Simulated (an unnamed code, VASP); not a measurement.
**One calculation of SnO2, two programs**

Contents of POSCAR:

```
SnO2
1.0
    3.0314776121      0.0000000000      0.0000000000
   -1.5157388060      2.6253366231      0.0000000000
    0.0000000000      0.0000000000     28.8864204808
Sn O
1 2
Direct
    0.3333333333      0.6666666667      0.3115650832
    0.6666666667      0.3333333333      0.3534861056
    0.6666666667      0.3333333333      0.2696440608
```

File INCAR.step1:

```
SYSTEM = SnO2
ALGO     = Normal         ! electronic algorithm
DIPOL    = 0.5 0.5 0.312
EDIFF    = 1E-4           ! SCF threshold, eV
ENCUT    = 520            ! plane-wave cutoff, eV
GGA      = PE             ! functional
IDIPOL   = 3            
ISMEAR   = 0              ! smearing method
LASPH    = .True.         ! aspherical terms in the spheres
LCHARG   = .False.        ! write CHGCAR
LDIPOL   = .True.       
LREAL    = .False.        ! projectors in reciprocal space
LWAVE    = .True.         ! write WAVECAR
NBANDS   = 20             ! bands
NELM     = 100            ! most SCF steps
PREC     = Accurate       ! precision mode
SIGMA    = 0.01           ! smearing width, eV
```

Contents of INCAR.step2:

```
SYSTEM = SnO2
ALGO     = Normal         ! electronic algorithm
DIPOL    = 0.5 0.5 0.312
EDIFF    = 1E-7           ! SCF threshold, eV
ENCUT    = 520            ! plane-wave cutoff, eV
IDIPOL   = 3            
ISIF     = 2              ! what is computed and relaxed
ISMEAR   = 0              ! smearing method
ISTART   = 1            
LASPH    = .True.         ! aspherical terms in the spheres
LCHARG   = .False.        ! write CHGCAR
LDIPOL   = .True.       
LMIXTAU  = .True.       
LREAL    = .False.        ! projectors in reciprocal space
LWAVE    = .False.        ! write WAVECAR
METAGGA  = R2SCAN         ! meta-GGA
NBANDS   = 20             ! bands
NELM     = 100            ! most SCF steps
PREC     = Accurate       ! precision mode
SIGMA    = 0.01           ! smearing width, eV
```

The input KPOINTS:

```
k-points
0
Gamma
  12 12 1
  0 0 0
```

Input for the unnamed code:

```yaml
crystal:
  lattice:
    - [3.0314776121, 0.0, 0.0]
    - [-1.515738806, 2.6253366231, 0.0]
    - [0.0, 0.0, 28.8864204808]
  atoms:
    - { symbol: Sn, position: [0.3333333333, 0.6666666667, 0.3115650832] }
    - { symbol: O, position: [0.6666666667, 0.3333333333, 0.3534861056] }
    - { symbol: O, position: [0.6666666667, 0.3333333333, 0.2696440608] }
  periodic: [true, true, false]
kpoints:
  mp_grid: { grid: [12, 12, 1] }
  band_path:
    path: [[0.0, 0.0, 0.0], [0.5, 0.0, 0.0], [0.3333333333, 0.3333333333, 0.0]]
    npoints: 1
hamiltonian:
  xc: r2scan
scf:
  occupations: { method: fixed }
  n_extra_bands: 4
output:
  forces: true
  stress: true
  eigenvalues: true
```

Change from the starting cell: hydrostatic strain -1.0%.

Alike in both runs: task single point; functional r2SCAN; k mesh 12 × 12 × 1; no spin polarisation.

```csv
,VASP,unnamed code
version,VASP 6.6.1,unnamed code
potentials or method,"VASP PAW PBE potentials, release 64 (Sn_d, O)","plane waves, PAW"
plane-wave cutoff (eV),520,500
occupations,"gaussian, width 0.01 eV",fixed
valence electrons in the cell,26,26
```

```csv
,VASP,unnamed code,unnamed code less VASP
gap on the k mesh at the Fermi level (eV),1.18,1.20,+0.020
rms of the force components (eV/Å),0.055,0.000,-0.0551
```

VASP's potentials were made for PBE, not for r2SCAN. Atom by atom the forces differ by 0.055 eV/Å (rms over components).

Run times:

|  | unnamed code | VASP |
| --- | --- | --- |
| wall time | 5.6 s | not given |
| run on | 4 threads | 1 core |
| processor | Arm Neoverse V2 | Intel Xeon 6975P-C (Granite Rapids) |
| launch command | `dft run input.yaml --threads 4 --pin off --max-ram 5529MiB --backend cpu --events-out ev --progress --plain --runs-dir out` | `mpirun -np 1 vasp_std > vasp.out` |

Each time is that of a single run on a host shared with other jobs, which can slow it. A time includes anything else that the run computed. The unnamed code was a development build. These times show the scale of the cost.
